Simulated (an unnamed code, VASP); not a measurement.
# BaPtPbSe3: VASP beside the unnamed code

```
Ba Pt Pb Se
1.0
     6.91835    0.00000    0.00000
    -3.45918    5.99147    0.00000
     0.00000    0.00000    4.01881
Ba Pt Pb Se
1 1 1 3
Direct
  0.66667 0.33333 0.00000
  0.00000 0.00000 0.00000
  0.33333 0.66667 0.00000
  0.70054 0.85027 0.50000
  0.14973 0.85027 0.50000
  0.14973 0.29946 0.50000
```

Change from the starting cell: species swapped into the LaAlCuNi3 type (P-6m2, No. 187).

Alike in both runs: functional PBE; k mesh 2 × 2 × 3; occupations gaussian, width 0.15 eV; no spin polarisation.

The unnamed code relaxed the structure, and its values are those at the end. VASP's run is a single point on that final structure, the one shown.

|  | VASP | unnamed code |
| --- | --- | --- |
| version | VASP 6.6.1 | unnamed code |
| potentials or method | VASP PAW PBE potentials, release 64 (Ba_sv, Pt, Pb_d, Se) | scalar-relativistic, plane waves, PAW |
| plane-wave cutoff (eV) | 500 | 420 |
| valence electrons in the cell | 52 | 90 |

|  | VASP | unnamed code | unnamed code less VASP |
| --- | --- | --- | --- |
| gap on the k mesh at the Fermi level (eV) | none | none | - |
| pressure (GPa) | -0.1 | -0.2 | -0.11 |

A gap of «none» marks a metal or a gap that the smearing closes. VASP's potentials hold 52 valence electrons a cell and the unnamed code's 90, so a difference there can come from the potentials and not from the codes.

The k mesh is coarse, so the values compare programs but aren't converged. Spin-orbit coupling is off throughout.

How long it took:

|  | VASP | unnamed code |
| --- | --- | --- |
| wall time | not given | 46 s |
| run on | 1 core | 1 thread |
| processor | Intel Xeon 8259CL | AMD EPYC 7R43 (Zen 3) |
| launch command | `mpirun -np 1 vasp_std > vasp.out` | `dft run input.yaml --threads 1 --pin off --max-ram 2560MiB --backend cpu --events-out ev --progress --plain --runs-dir out` |

Each run was timed once on a shared host, so it is rough. The unnamed code's time covers its whole relaxation, of 8 steps. The unnamed code was a development build.
